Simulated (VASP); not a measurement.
# HfSiO4 (I222) in VASP: single point with PBE

Aim: the single point of HfSiO4 with PBE.

All numbers are computed with VASP 6.6.1; they aren't measurements. Logs are shortened: lines on timing, memory, paths and dates and some standing lists are left out, and cuts for length are marked.

## 1. The cell of the first run

The structure is orthorhombic, space group I222 (No. 23). Conventional cell: a = 4.187 Å, b = 4.578 Å, c = 7.417 Å, α = 90.00°, β = 90.00°, γ = 90.00°. Within 2.2 Å of Hf (site symmetry 222) lie 4 O at 1.66 Å. Within 2.2 Å of Si (site symmetry 222) lie 4 O at 1.66 Å. Within 2.2 Å of O (site symmetry 1) lie 1 Si at 1.66 Å and 1 Hf at 1.66 Å.

## 2. Single point, PBE

INCAR

```
PREC     = Accurate       # precision mode
ENCUT    = 600            # plane-wave cutoff, eV
EDIFF    = 1E-6           # SCF threshold, eV
ISMEAR   = 0              # smearing method
SIGMA    = 0.1            # smearing width, eV
LREAL    = F              # projectors in reciprocal space
LASPH    = T              # aspherical terms in the spheres
NELM     = 120            # most SCF steps
ALGO     = Normal         # electronic algorithm
ISIF     = 2              # what is computed and relaxed
LWAVE    = F              # write WAVECAR
LCHARG   = F              # write CHGCAR
GGA      = PE             # functional
NBANDS   = 28             # bands
GGA_COMPAT= F
```

KPOINTS

```
Automatic mesh
0
Gamma
  6 6 6
```

POSCAR

```
HfSiO4
1.0
   -2.0937252400      2.2889030500      3.7083777600
    2.0937252400     -2.2889030500      3.7083777600
    2.0937252400      2.2889030500     -3.7083777600
Hf Si O
1 1 4
Direct
    0.0000000000      0.0000000000      0.0000000000
    0.5000000000      0.0000000000      0.5000000000
    0.6399999900      0.0989999800      0.9589999800
    0.1399999900      0.6810000100      0.0410000200
    0.3600000100      0.3189999900      0.4589999800
    0.8600000100      0.9010000200      0.5410000200
```

Potentials or basis: VASP PAW PBE potentials, release 64 (Hf_pv, Si, O).

Command:

```sh
cat potpaw_PBE.64/Hf_pv/POTCAR potpaw_PBE.64/Si/POTCAR potpaw_PBE.64/O/POTCAR > POTCAR
mpirun -np 1 vasp_std > vasp.out
```

OUTCAR:

```text
PREC = Accurate
   ENCUT = 600
   EDIFF = 1E-6
   ISMEAR = 0
   LREAL = F
   LASPH = T
   NELM = 120
   ISIF = 2
   GGA = PE

 ion  position               nearest neighbor table
   1  0.000  0.000  0.000-   6 1.66   5 1.66   4 1.66   3 1.66   2 2.29   2 2.29
   2  0.500  0.000  0.500-   3 1.66   4 1.66   5 1.66   6 1.66   1 2.29   1 2.29
   3  0.640  0.099  0.959-   2 1.66   1 1.66
   4  0.140  0.681  0.041-   1 1.66   2 1.66
   5  0.360  0.319  0.459-   1 1.66   2 1.66
   6  0.860  0.901  0.541-   1 1.66   2 1.66

  LATTYP: Found a body centered orthorhombic cell.
 ALAT       =     4.1874504800
 B/A-ratio  =     1.0932203549
 C/A-ratio  =     1.7711864428

  Lattice vectors:

 A1 = (  -2.0937252400,   2.2889030500,   3.7083777600)
 A2 = (   2.0937252400,  -2.2889030500,   3.7083777600)
 A3 = (   2.0937252400,   2.2889030500,  -3.7083777600)

Analysis of symmetry for initial positions (statically):
=====================================================================
 Subroutine PRICEL returns:
 Original cell was already a primitive cell.

 Routine SETGRP: Setting up the symmetry group for a
 body centered orthorhombic supercell.

 Subroutine GETGRP returns: Found  4 space group operations
 (whereof  4 operations were pure point group operations)
 out of a pool of  8 trial point group operations.

The static configuration has the point symmetry D_2 .

Analysis of symmetry for dynamics (positions and initial velocities):
=====================================================================
 Subroutine PRICEL returns:
 Original cell was already a primitive cell.

 Routine SETGRP: Setting up the symmetry group for a
 body centered orthorhombic supercell.

 Subroutine GETGRP returns: Found  4 space group operations
 (whereof  4 operations were pure point group operations)
 out of a pool of  8 trial point group operations.

The dynamic configuration has the point symmetry D_2 .

 Subroutine INISYM returns: Found  4 space group operations
 (whereof  4 operations are pure point group operations),
 and found     1 'primitive' translations

----------------------------------------------------------------------------------------

                                     Primitive cell

  volume of cell :      71.0871

  direct lattice vectors                    reciprocal lattice vectors
    -2.093725240  2.288903050  3.708377760     0.000000000  0.218445250  0.134829845
     2.093725240 -2.288903050  3.708377760     0.238808794  0.000000000  0.134829845
     2.093725240  2.288903050 -3.708377760     0.238808794  0.218445250  0.000000000

  length of vectors
     4.834752131  4.834752131  4.834752131     0.256704917  0.274242096  0.323647907

  position of ions in fractional coordinates (direct lattice)
     0.000000000  0.000000000  0.000000000
     0.500000000  0.000000000  0.500000000
     0.639999990  0.098999980  0.958999980
     0.139999990  0.681000010  0.041000020
     0.360000010  0.318999990  0.458999980
     0.860000010  0.901000020  0.541000020

  ion indices of the primitive-cell ions
   primitive index   ion index
                 1           1
                 2           2
                 3           3
                 4           4
                 5           5
                 6           6

----------------------------------------------------------------------------------------

 KPOINTS: Automatic mesh

Automatic generation of k-mesh.
 Grid dimensions read from file:
 generate k-points for:    6    6    6

 Generating k-lattice:

  Cartesian coordinates                     Fractional coordinates (reciprocal lattice)
     0.000000000  0.036407542  0.022471641     0.166666667  0.000000000  0.000000000
     0.039801466  0.000000000  0.022471641     0.000000000  0.166666667  0.000000000
     0.039801466  0.036407542  0.000000000     0.000000000  0.000000000  0.166666667

  Length of vectors
     0.042784153  0.045707016  0.053941318

  Shift w.r.t. Gamma in fractional coordinates (k-lattice)
     0.000000000  0.000000000  0.000000000

 Subroutine IBZKPT returns following result:
 ===========================================

 Found     46 irreducible k-points:

 Following reciprocal coordinates:
            Coordinates               Weight
  0.000000  0.000000  0.000000      1.000000
  0.166667 -0.000000  0.000000      4.000000
  0.333333  0.000000  0.000000      4.000000
  0.500000 -0.000000  0.000000      2.000000
 -0.000000  0.166667  0.000000      4.000000
  0.166667  0.166667  0.000000      8.000000
[... 16 lines left out ...]
 -0.166667  0.166667  0.166667      2.000000
  0.166667  0.333333  0.166667      4.000000
 [... further k-points ...]
   k-points           NKPTS =     46   k-points in BZ     NKDIM =     46   number of bands    NBANDS=     28
   number of dos      NEDOS =    301   number of ions     NIONS =      6
   total plane-waves  NPLWV =  64000
   dimension x,y,z NGX =    40 NGY =   40 NGZ =   40
   dimension x,y,z NGXF=    80 NGYF=   80 NGZF=   80
   ions per type =               1   1   4
   NGX,Y,Z   is equivalent  to a cutoff of  13.75, 13.75, 13.75 a.u.
   NGXF,Y,Z  is equivalent  to a cutoff of  27.51, 27.51, 27.51 a.u.
 SYSTEM =  unknown system
   PREC   = accura    normal or accurate (medium, high low for compatibility)
   ISTART =      0    job   : 0-new  1-cont  2-samecut
   ICHARG =      2    charge: 1-file 2-atom 10-const
   ISPIN  =      1    spin polarized calculation?
   LNONCOLLINEAR =      F non collinear calculations
   LSORBIT =      F    spin-orbit coupling
   LASPH  =      T    aspherical Exc in radial PAW
   ENCUT  =  600.0 eV  44.10 Ry    6.64 a.u.   9.66  9.66  9.66*2*pi/ulx,y,z
   NELM   =    120;   NELMIN=  2; NELMDL= -5     # of ELM steps
   EDIFF  = 0.1E-05   stopping-criterion for ELM
   LREAL  =      F    real-space projection
   EDIFFG = 0.1E-04   stopping-criterion for IOM
   NSW    =      0    number of steps for IOM
   IBRION =     -1    ionic relax: 0-MD 1-quasi-New 2-CG
   NFREE  =      0    steps in history (QN), initial steepest desc. (CG)
   ISIF   =      2    stress and relaxation
   ISYM   =      2    0-nonsym 1-usesym 2-fastsym
   POTIM  = 0.5000    time-step for ionic-motion
   TEBEG  =    0.0;   TEEND  =   0.0 temperature during run
   PSTRESS=    0.0 pullay stress
   NELECT =      38.0000    total number of electrons
   NUPDOWN=      -1.0000    fix difference up-down
   EMIN   =  10.00;   EMAX   =-10.00  energy-range for DOS
   EFERMI =   0.00;   METHOD = LEGACY
   ISMEAR =     0;   SIGMA  =   0.10  broadening in eV -4-tet -1-fermi 0-gaus
   EFERMI_NEDOS =   21; number of points for ismear=-14 and -15
   IALGO  =     38    algorithm
   IMIX   =      4    mixing-type and parameters
     AMIX     =   0.40;   BMIX     =  1.00
     AMIX_MAG =   1.60;   BMIX_MAG =  1.00
  volume/ion in A,a.u.               =      11.85        79.95
  Fermi-wavevector in a.u.,A,eV,Ry     =   1.328635  2.510756 24.017969  1.765271
  Thomas-Fermi vector in A             =   2.457858
   LORBIT       =      0    0 simple, 1 ext, 2 COOP (PROOUT), +10 PAW based schemes
   GGA     = PE    functional components
   LHFCALC =     F    Hartree Fock is set to
   AEXX    =    0.0000 exact exchange contribution
   IVDW    =     0    specifies the selected vdW correction
   LEPSILON=     F    determine dielectric tensor
   LRPA    =     F    only Hartree local field effects (RPA)
 non-spin polarized calculation
 Gauss-broadening in eV      SIGMA  =   0.10
  energy-cutoff  :      600.00
  volume of cell :       71.09
 maximum number of plane-waves:      2391
 NGX is ok and might be reduce to    40
   NGX = 19   NGY = 19   NGZ = 19

 number of electron      38.0000001 magnetization

 Free energy of the ion-electron system (eV)
  ---------------------------------------------------
  ext. energy  EPLUGINS =         0.00000000
  ---------------------------------------------------
  free energy    TOTEN  =       -40.27664025 eV

  energy without entropy =      -40.27664025  energy(sigma->0) =      -40.27664025

 E-fermi :   2.2485     XC(G=0): -10.1154

 val. band max:        1.7422081235   @ k =   0.5000   0.5000   0.5000
 cond. band min:       6.6960384376   @ k =   0.0000   0.0000   0.0000
 fundamental gap:      4.9538303141
 Fermi energy:         2.2484569308

 k-point     1 :       0.0000    0.0000    0.0000
  band No.  band energies     occupation
      1     -27.8721      2.00000
      2     -26.0334      2.00000
      3     -25.8441      2.00000
      4     -17.5242      2.00000
      5     -14.5437      2.00000
      6     -14.4774      2.00000
[... 20 lines left out ...]
     27      14.3708      0.00000
     28      15.2191      0.00000

 k-point     2 :       0.1667   -0.0000    0.0000
  band No.  band energies     occupation
      1     -27.8985      2.00000
      2     -26.0330      2.00000
      3     -25.8473      2.00000
      4     -17.2953      2.00000
      5     -14.5984      2.00000
      6     -14.4736      2.00000
[... 20 lines left out ...]
     27      13.8157      0.00000
     28      14.6927      0.00000

 k-point     3 :       0.3333    0.0000    0.0000
  band No.  band energies     occupation
      1     -27.9502      2.00000
      2     -26.0322      2.00000
      3     -25.8536      2.00000
      4     -16.7367      2.00000
      5     -14.6833      2.00000
      6     -14.4894      2.00000
[... 20 lines left out ...]
     27      13.4455      0.00000
     28      14.2147      0.00000

 k-point     4 :       0.5000   -0.0000    0.0000
  band No.  band energies     occupation
      1     -27.9756      2.00000
      2     -26.0317      2.00000
      3     -25.8567      2.00000
      4     -16.3566      2.00000
      5     -14.7252      2.00000
      6     -14.4969      2.00000
[... 578 lines left out ...]
     27      12.7940      0.00000
     28      13.7038      0.00000

 k-point    23 :      -0.1667    0.1667    0.1667
  band No.  band energies     occupation
      1     -27.8698      2.00000
      2     -26.0633      2.00000
      3     -25.8505      2.00000
      4     -17.3510      2.00000
      5     -14.6450      2.00000
      6     -14.5369      2.00000
[... 20 lines left out ...]
     27      13.9513      0.00000
     28      14.0804      0.00000

 k-point    24 :       0.1667    0.3333    0.1667
  band No.  band energies     occupation
      1     -27.9435      2.00000
      2     -26.0692      2.00000
      3     -25.8553      2.00000
      4     -16.5602      2.00000
      5     -14.8605      2.00000
      6     -14.5245      2.00000
[... 20 lines left out ...]
     27      12.8688      0.00000
     28      14.0228      0.00000

 [... further k-points ...]
[... 5 lines left out ...]
  --------------------------------------------------------------------------------------
  -------------------------------------------------------------------------------------
  Total       31.4710289     76.4079142     27.0889515      0.0000000      0.0000000      0.0000000
  in kB      709.3008463   1722.0980751    610.5366409      0.0000000      0.0000000      0.0000000
  external PRESSURE =    1013.9785208 kB  Pullay stress =       0.0000000 kB

 VOLUME and BASIS-vectors are now :
 -----------------------------------------------------------------------------
  energy-cutoff  :      600.00
  volume of cell :       71.09
      direct lattice vectors                 reciprocal lattice vectors
    -2.093725240  2.288903050  3.708377760     0.000000000  0.218445250  0.134829845
     2.093725240 -2.288903050  3.708377760     0.238808794  0.000000000  0.134829845
     2.093725240  2.288903050 -3.708377760     0.238808794  0.218445250  0.000000000

 POSITION                                       TOTAL-FORCE (eV/Angst)
 -----------------------------------------------------------------------------------
      0.00000      0.00000      0.00000         0.000000     -0.000000     -0.000000
      0.00000      2.28890      0.00000         0.000000      0.000000     -0.000000
      0.87518      3.43335     -0.81584         8.343499    -12.544489     -8.095205
      1.21855     -1.14445      2.89253        -8.343499     12.544489     -8.095205
      0.87518      1.14445      0.81584         8.343499     12.544489      8.095205
      1.21855      1.14445      4.52422        -8.343499    -12.544489      8.095205
 -----------------------------------------------------------------------------------
    total drift:                                0.000003      0.000002     -0.000005

  FREE ENERGIE OF THE ION-ELECTRON SYSTEM (eV)
  ---------------------------------------------------
  free  energy   TOTEN  =       -40.2766402509 eV

  energy  without entropy=      -40.2766402509  energy(sigma->0) =      -40.27664025
```

Run time: 2.2 min. Hardware: 1 thread of Oxide Virtual Turin-like, shared host; peak memory 0.26 GiB.

Results:

```yaml
Free_energy: -40.2766 eV
Pressure: 101.4 GPa
Largest_force: 17.103 eV/Å
Band_gap_on_the_k_mesh: 4.95 eV (least direct gap 5.21 eV)
```

Forces in eV/Å, atoms in the order of the input:
```
Hf    0.000   0.000   0.000
Si    0.000   0.000   0.000
O     8.343 -12.544  -8.095
O    -8.343  12.544  -8.095
O     8.343  12.544   8.095
O    -8.343 -12.544   8.095
```

Levels at points of the mesh, in eV from the valence-band top:
```tsv
k point	band 17	band 18	band 19	band 20	band 21	band 22
(0.00, 0.00, 0.00)	-0.61	-0.33	-0.25	4.95	8.04	8.25
(0.50, 0.00, 0.00)	-1.17	-0.93	-0.41	7.87	8.12	8.34
(0.00, 0.50, 0.00)	-0.80	-0.54	-0.18	6.01	7.74	9.07
(0.50, 0.50, 0.00)	-1.45	-1.03	-0.16	8.12	8.27	8.90
(0.50, 0.50, 0.50)	-0.47	-0.05	0.00	5.53	6.76	8.38
```

Caveat: the stress differs along the axes, from 61 to 172 GPa; spin-orbit coupling is left out, which moves the levels of the heavy elements; forces of over 1 eV/Å act on the atoms, so gaps and moduli don't describe the material at rest. A k mesh can miss the band edges.
